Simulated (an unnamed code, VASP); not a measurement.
**LiH5 in VASP and in the unnamed code**

INCAR

```
ALGO = Normal
EDIFF = 1E-7
EDIFFG = -0.01
ENCUT = 750
GGA = PE
GGA_COMPAT = F
IBRION = 2
ISIF = 3
ISMEAR = 0
LASPH = T
LCHARG = F
LREAL = F
LWAVE = F
NELM = 120
NELMIN = 4
NSW = 100
PREC = Accurate
SIGMA = 0.1
```

The input KPOINTS:

```
k-points
0
Gamma
  16 16 10
```

File POSCAR:

```
LiH5
1.0
    1.1976724212     -2.8945521498      0.0000000000
    1.1976724212      2.8945521498      0.0000000000
    0.0000000000      0.0000000000      4.1680078018
Li H
1 5
Direct
    0.5000000000      0.5000000000      0.5000000000
    0.7818698993      0.2181301007      0.7755139777
    0.2181301007      0.7818698993      0.2244860223
    0.2181301007      0.7818698993      0.7755139777
    0.7818698993      0.2181301007      0.2244860223
    0.0000000000      0.0000000000      0.0000000000
```

Input for the unnamed code:

```yaml
crystal:
  lattice:
    - [1.1976724212, -2.8945521498, 0.0]
    - [1.1976724212, 2.8945521498, 0.0]
    - [0.0, 0.0, 4.1680078018]
  atoms:
    - { symbol: Li, position: [0.5, 0.5, 0.5] }
    - { symbol: H, position: [0.7818698993, 0.2181301007, 0.7755139777] }
    - { symbol: H, position: [0.2181301007, 0.7818698993, 0.2244860223] }
    - { symbol: H, position: [0.2181301007, 0.7818698993, 0.7755139777] }
    - { symbol: H, position: [0.7818698993, 0.2181301007, 0.2244860223] }
    - { symbol: H, position: [0.0, 0.0, 0.0] }
basis:
  ecutwfc: 420
kpoints:
  mp_grid: { grid: [16, 16, 10] }
hamiltonian:
  xc: pbe
scf:
  occupations: { method: gaussian, width: 0.1 }
output:
  forces: true
  stress: true
  eigenvalues: true
  write_density: true
  write_potential: true
  elf: true
  volumetric_format: npy
relax:
  adjacent_minimum: "off"
  f_tol: 0.01
  max_steps: 80
  cell: { stress_tol: 0.05 }
```

Alike in both runs: task relaxation of cell and atoms; functional PBE; k mesh 16 × 16 × 10; occupations gaussian, width 0.1 eV; no spin polarisation.

|  | VASP | unnamed code |
| --- | --- | --- |
| version | VASP 6.6.1 | unnamed code |
| potentials or method | VASP PAW PBE potentials, release 64 (Li_sv, H) | scalar-relativistic, plane waves, PAW |
| plane-wave cutoff (eV) | 750 | 420 |
| valence electrons in the cell | 8 | 8 |

The unnamed code gave:

| Property | Result |
| --- | --- |
| gap on the k mesh at the Fermi level, each at its own relaxed structure (eV) | none |
| relaxed volume (Å³/atom) | 6.02 |
| relaxed length of the cell vector where the two differ most in proportion (Å) | 4.738 |

Task: Which values does VASP return?

Result: gap on the k mesh at the Fermi level, each at its own relaxed structure (eV): none; relaxed volume (Å³/atom): 5.60; relaxed length of the cell vector where the two differ most in proportion (Å): 4.414.

A gap of «none» marks a metal or a gap that the smearing closes. One of these differences is far larger than is usual between the two programs; its cause wasn't traced.

Noted on VASP's run: the volume moved by over 15 %.

How long it took:

- unnamed code: 264 s of wall time on 1 thread of an Arm Neoverse V2, started by `dft run input.yaml --threads 1 --pin off --max-ram 2048MiB --backend cpu --events-out ev --progress --plain --runs-dir out`.

Each run was timed once on a shared host, so it is rough. The unnamed code's time covers its whole relaxation, of 34 steps. The unnamed code was a development build. These times show the scale of the cost.
